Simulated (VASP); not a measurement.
Write the native input for VASP 6.6.1 that does the following.

```yaml
Task: single point
Functional: PBE
Potentials_or_basis: VASP PAW PBE potentials, release 64 (Sr_sv, Ti_sv, O)
Cutoff: 520 eV
k_mesh: 6 × 6 × 6
Occupations: gaussian, width 0.02 eV
Spin: no spin polarisation
Hubbard_terms: Ti d U = 4.0 eV
Dipole_correction: no
Further_INCAR_settings: ALGO = Normal; EDIFF = 1e-06; NBANDS = 28
```

The structure of SrTiO3 lies in POSCAR:

```
SrTiO3
1.0
    3.9471414569      0.0000000000      0.0000000000
    0.0000000000      3.9471414569      0.0000000000
    0.0000000000      0.0000000000      3.9471414569
Sr Ti O
1 1 3
Direct
    0.0000000000      0.0000000000      0.0000000000
    0.5000000000      0.5000000000      0.5000000000
    0.5000000000      0.0000000000      0.5000000000
    0.5000000000      0.5000000000      0.0000000000
    0.0000000000      0.5000000000      0.5000000000
```

One way to write it, as run:

INCAR

```
SYSTEM = SrTiO3
ALGO = Normal
EDIFF = 1E-6
ENCUT = 520
GGA = PE
ISIF = 2
ISMEAR = 0
LASPH = .TRUE.
LCHARG = .FALSE.
LDAU = .TRUE.
LDAUJ = 0 0 0
LDAUL = -1 2 -1
LDAUPRINT = 1
LDAUTYPE = 2
LDAUU = 0 4 0
LMAXMIX = 4
LREAL = .FALSE.
LWAVE = .FALSE.
NBANDS = 28
NELM = 150
PREC = Accurate
SIGMA = 0.02
```

KPOINTS

```
k-points
0
G
  6 6 6
  0 0 0
```

Potentials or basis: VASP PAW PBE potentials, release 64 (Sr_sv, Ti_sv, O).

Command:

```console
$ cat potpaw_PBE.64/Sr_sv/POTCAR potpaw_PBE.64/Ti_sv/POTCAR potpaw_PBE.64/O/POTCAR > POTCAR
$ mpirun -np 1 vasp_std > vasp.out
```

It gave:

```yaml
Pressure: 2.7 GPa
Band_gap_on_the_k_mesh: 2.31 eV (least direct gap 2.74 eV)
```

Run time: 75 s on 1 thread of Intel Xeon 8259CL, on a shared host, peak memory 0.19 GiB.
